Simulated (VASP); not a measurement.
W: single point with PBEsol

Crystal: W.

```
W
1.0
    -3.16469    3.16469    3.16469
     3.16469   -3.16469    3.16469
     3.16469    3.16469   -3.16469
W
7
Direct
  0.99942 0.99942 0.17146
  0.00041 0.49873 0.00843
  0.00038 0.54597 0.50458
  0.49873 0.00041 0.00843
  0.54597 0.00038 0.50458
  0.45473 0.45473 0.95972
  0.50036 0.50036 0.50946
```

```json
{
 "Program": "VASP 6.6.1",
 "Task": "single point",
 "Functional": "PBEsol",
 "Potentials or basis": "VASP PAW PBE potentials, release 64 (W_sv)",
 "Cutoff": "400 eV",
 "k mesh": "2 × 2 × 2",
 "Occupations": "fermi-dirac, width 0.1 eV",
 "Spin": "no spin polarisation"
}
```

```yaml
Pressure: -12.5 GPa
Largest_force: 0.238 eV/Å
Band_gap_on_the_k_mesh: zero (bands 49 and 50 overlap by 1.06 eV)
```

Forces on the atoms (eV/Å):
```
W   -0.138 -0.138  0.137
W    0.015  0.013 -0.039
W    0.064  0.012 -0.029
W    0.013  0.015 -0.039
W    0.012  0.064 -0.029
W   -0.004 -0.004 -0.038
W    0.038  0.038  0.037
```

Stress tensor (GPa, compression positive):
```
-12.48  -0.39   0.44
 -0.39 -12.48   0.44
  0.44   0.44 -12.43
```

Levels at points of the mesh, in eV from the Fermi level:
```tsv
k point	band 47	band 48	band 49	band 50	band 51	band 52
(0.00, 0.00, 0.00)	0.27	0.29	0.93	1.55	1.77	1.78
(0.50, 0.00, 0.00)	-1.12	-0.84	-0.50	0.25	0.90	1.41
(0.00, 0.00, 0.50)	-0.90	-0.78	-0.45	-0.08	0.66	0.88
(0.50, 0.00, 0.50)	-0.90	-0.79	-0.44	-0.07	0.65	0.87
(0.50, 0.50, 0.00)	-1.12	-0.85	-0.50	0.27	0.90	1.41
(0.50, 0.50, 0.50)	-0.41	-0.40	-0.28	-0.14	0.42	0.44
```

Run time: 47 s on 1 thread of Intel Xeon 8481C (shared host), peak memory 0.2 GiB.

Caveat: the k points lie up to 0.70 Å⁻¹ apart, too coarse for converged energies and pressures of a metal; the PAW data sets were made with another functional, which shifts forces and pressure a little; spin-orbit coupling is left out, which moves the levels of the heavy elements.
